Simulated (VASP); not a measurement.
Zn:

```
CELL_PARAMETERS angstrom
4.39112 0.00000 0.00000
-2.19556 3.80282 0.00000
0.00000 0.00000 2.72250
ATOMIC_POSITIONS crystal
Zn 0.00000 0.00000 0.00000
Zn 0.33333 0.66667 0.50000
Zn 0.66667 0.33333 0.50000
```

This isn't the form of Zn at room conditions, which is hcp.

* Program: VASP 6.6.1
* Task: relaxation of cell and atoms
* Functional: PBE
* Potentials or basis: VASP PAW PBE potentials, release 64 (Zn)
* Cutoff: 600 eV
* k mesh: 9 × 9 × 12
* Occupations: fermi-dirac, width 0.1 eV
* Spin: no spin polarisation

At the start: pressure 2.0 GPa; volume 15.15 Å³/atom.

Question: How do energy, volume and symmetry change on relaxing?

Answer: Over 14 steps the energy falls by 3.4 meV/atom and the volume is 15.66 Å³/atom (+3.4 %); space group P6/mmm (No. 191, to 0.1 Å) before and after.

The path:
```tsv
step	energy change (eV)	largest force (eV/Å)	pressure (GPa)	volume (Å³)
1	0.0000	0.0000	1.96	45.46
2	-0.0093	0.0000	0.43	46.69
3	-0.0095	0.0000	-0.17	47.03
4	-0.0095	0.0000	-0.07	46.93
5	-0.0095	0.0000	0.01	46.88
6	-0.0096	0.0000	0.08	46.88
7	-0.0097	0.0000	0.05	46.89
8	-0.0100	0.0000	0.02	46.90
9	-0.0103	0.0000	0.08	46.94
10	-0.0103	0.0000	0.11	46.95
11	-0.0103	0.0000	0.12	46.94
12	-0.0103	0.0000	-0.05	47.05
13	-0.0103	0.0000	-0.05	47.01
14	-0.0103	0.0000	-0.01	46.99
```

Final structure:
```
Zn
1.0
     4.40466    0.00000    0.00000
    -2.20233    3.81454    0.00000
     0.00000    0.00000    2.79644
Zn
3
Direct
  0.00000 0.00000 0.00000
  0.33333 0.66667 0.50000
  0.66667 0.33333 0.50000
```

Timing: the PBE cell relaxation behind this (3 atoms in its input) took 4.5 min of wall time on one MPI rank of AMD EPYC 9R45 (Zen 5). Launch command: `mpirun -np 1 vasp_std > vasp.out`. The host was shared, so the time is rough.
